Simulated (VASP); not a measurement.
Set up this calculation in VASP 6.6.1, as the native input.

| Item | Value |
| --- | --- |
| Task | single point |
| Functional | HSE06 |
| Potentials or basis | VASP PAW PBE potentials, release 64 (Co) |
| Cutoff | 520 eV |
| k mesh | 6 × 6 × 6 |
| Occupations | fermi-dirac, width 0.1 eV |
| Spin | no spin polarisation |
| Dipole correction | no |
| Grid for exact exchange (PRECFOCK) | Normal |
| Further INCAR settings | ALGO = Normal; EDIFF = 1e-06; NBANDS = 10 |
| Share of exact exchange | 0.25 |
| Screening parameter | 0.2079 1/Å |

The system is Co.

```
Co
1.0
     0.00000    1.71342    1.71342
     1.71342    0.00000    1.71342
     1.71342    1.71342    0.00000
Co
1
Cartesian
  0.0000 0.0000 0.0000
```

This isn't the form of Co at room conditions, which is hcp.

The input as run:

POSCAR

```
Co
1.0
    0.0000000000      1.7134224700      1.7134224700
    1.7134224700      0.0000000000      1.7134224700
    1.7134224700      1.7134224700      0.0000000000
Co
1
Direct
    0.0000000000      0.0000000000      0.0000000000
```

INCAR.step1

```
ALGO = Normal ; EDIFF = 1E-5
ENCUT = 520 ; GGA = PE
ISIF = 2 ; ISMEAR = -1
LASPH = True ; LCHARG = False
LREAL = False ; LWAVE = True
NBANDS = 10 ; NELM = 80
PREC = Accurate ; SIGMA = 0.1
```

INCAR.step2

```
ALGO = Normal ; EDIFF = 1E-6
ENCUT = 520 ; GGA = PE
HFSCREEN = 0.2079 ; ISIF = 2
ISMEAR = -1 ; ISTART = 1
LASPH = True ; LCHARG = False
LHFCALC = True ; LREAL = False
LWAVE = False ; NBANDS = 10
NELM = 80 ; PREC = Accurate
PRECFOCK = Normal ; SIGMA = 0.1
```

KPOINTS

```
k-points
0
Gamma
  6 6 6
```

Potentials or basis: VASP PAW PBE potentials, release 64 (Co).

Run with:

```sh
$ cat potpaw_PBE.64/Co/POTCAR > POTCAR
$ cp INCAR.step1 INCAR
$ mpirun -np 1 vasp_std > vasp.out
$ cp INCAR.step2 INCAR
$ mpirun -np 1 vasp_std > vasp.out
```

It gave:

- Pressure: -1.3 GPa
- Band gap on the k mesh: zero (an odd number of electrons rules out a gap without spin polarisation)

Caveat: the k points lie up to 0.53 Å⁻¹ apart, too coarse for converged energies and pressures of a metal; the PAW data sets were made with another functional, which shifts forces and pressure a little; the run has no spin polarisation.

It took 6.9 min on 1 thread of Intel Xeon 8259CL, with other jobs on the host, peak memory 0.22 GiB.
